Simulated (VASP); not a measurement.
## MnS: single point with PBE

The system is MnS.

```xyz
2
Lattice="0.0000 2.6122 2.6122 2.6122 0.0000 2.6122 2.6122 2.6122 0.0000" Properties=species:S:1:pos:R:3 pbc="T T T"
Mn    0.0000    0.0000    0.0000
S     2.6122    2.6122    2.6122
```

```
Program                : VASP 6.6.1
Task                   : single point
Functional             : PBE
Potentials or basis    : VASP PAW PBE potentials, release 64 (Mn_pv, S)
Cutoff                 : 500 eV
k mesh                 : 10 × 10 × 10
Occupations            : gaussian, width 0.05 eV
Spin                   : collinear spin, ferromagnetic start
Starting moments       : [4.68, 0.0] μB
Dipole correction      : no
Further INCAR settings : ALGO = Normal; EDIFF = 1e-06; NBANDS = 20
```

| Item | Value |
| --- | --- |
| Pressure | -3.1 GPa |
| Net moment | 4.76 μB per cell |
| Site moments | Mn +4.29; S +0.11 μB |
| Valence electrons inside the program's atomic spheres | Mn 11.30; S 3.73 |

Levels at points of the mesh, in eV from the Fermi level:
Spin up:
```tsv
k point	band 10	band 11	band 12	band 13	band 14	band 15
(0.00, 0.00, 0.00)	-1.85	-1.85	-1.85	1.65	8.58	8.58
(0.50, 0.00, 0.00)	-2.50	0.36	0.36	2.82	5.38	5.38
(0.50, 0.50, 0.00)	-2.75	-2.75	-2.28	0.83	5.46	10.07
```
Spin down:
```tsv
k point	band 4	band 5	band 6	band 7	band 8	band 9	band 10	band 11
(0.00, 0.00, 0.00)	-14.21	-1.63	-1.63	-1.63	0.35	0.35	0.35	0.39
(0.50, 0.00, 0.00)	-12.96	-6.29	-3.30	-3.30	1.29	1.29	1.48	3.16
(0.50, 0.50, 0.00)	-12.80	-5.48	-3.13	-3.13	-0.74	0.80	1.53	1.53
```

Wall time 69 s on 1 thread of Intel Xeon 8481C, with other jobs on the host, peak memory 0.2 GiB.

Caveat: the cell stands under tension; a cell with one magnetic atom can't hold antiferromagnetic order, which such compounds often take; semilocal functionals often make such compounds metallic where correlation or magnetic order opens a gap, which also shifts bond lengths. With open d or f shells a metallic result of PBE can be an artefact of self-interaction; +U or a hybrid may open a gap.
